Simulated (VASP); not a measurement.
## HfN: single point with LDA

HfN:

```
CELL_PARAMETERS angstrom
0.00000 2.45482 2.45482
2.45482 0.00000 2.45482
2.45482 2.45482 0.00000
ATOMIC_POSITIONS crystal
Hf 0.00000 0.00000 0.00000
N 0.85584 0.71472 0.71472
```

This cell differs from its parent crystal: all N atoms moved -0.300 Å, as atom 2 towards its neighbour atom 1 (Hf) at 2.126 Å.

```
Program             : VASP 6.6.1
Task                : single point
Functional          : LDA
Potentials or basis : VASP PAW LDA potentials, release 64 (Hf_pv, N)
Cutoff              : 520 eV
k mesh              : 16 × 16 × 16
Occupations         : gaussian, width 0.15 eV
Spin                : no spin polarisation
```

| Quantity | Value |
| --- | --- |
| Pressure | -3.5 GPa |
| Largest force | 1.956 eV/Å |
| Band gap on the k mesh | zero (an odd number of electrons rules out a gap without spin polarisation) |

Forces in eV/Å, atoms in the order of the input:
```
Hf  -1.129  1.129  1.129
N    1.129 -1.129 -1.129
```

Stress tensor (GPa, compression positive):
```
-3.53  5.35  5.35
 5.35 -3.53 -5.35
 5.35 -5.35 -3.53
```

Levels at points of the mesh, in eV from the Fermi level:
```tsv
k point	band 5	band 6	band 7	band 8	band 9	band 10
(0.00, 0.00, 0.00)	-5.53	-5.53	-4.50	-0.73	2.19	2.19
(0.50, 0.00, 0.00)	-5.37	-5.37	-5.37	2.70	3.11	3.11
(0.00, 0.50, 0.00)	-5.60	-4.72	-3.98	1.22	1.49	3.19
(0.50, 0.50, 0.00)	-6.67	-3.68	-3.47	-0.67	2.40	4.01
```

Run time: 2.4 min on 1 thread of Intel(R) Xeon(R) Platinum 8259CL CPU @ 2.50GHz (Skylake/Cascade Lake), on a shared host, peak memory 0.29 GiB.

Caveat: the cell differs from its parent crystal (all N atoms moved -0.300 Å, as atom 2 towards its neighbour atom 1 (Hf) at 2.126 Å); the cell stands under tension; spin-orbit coupling is left out, which moves the levels of the heavy elements; an odd number of electrons without spin polarisation forces a metal; a magnetic or distorted state may lie lower.
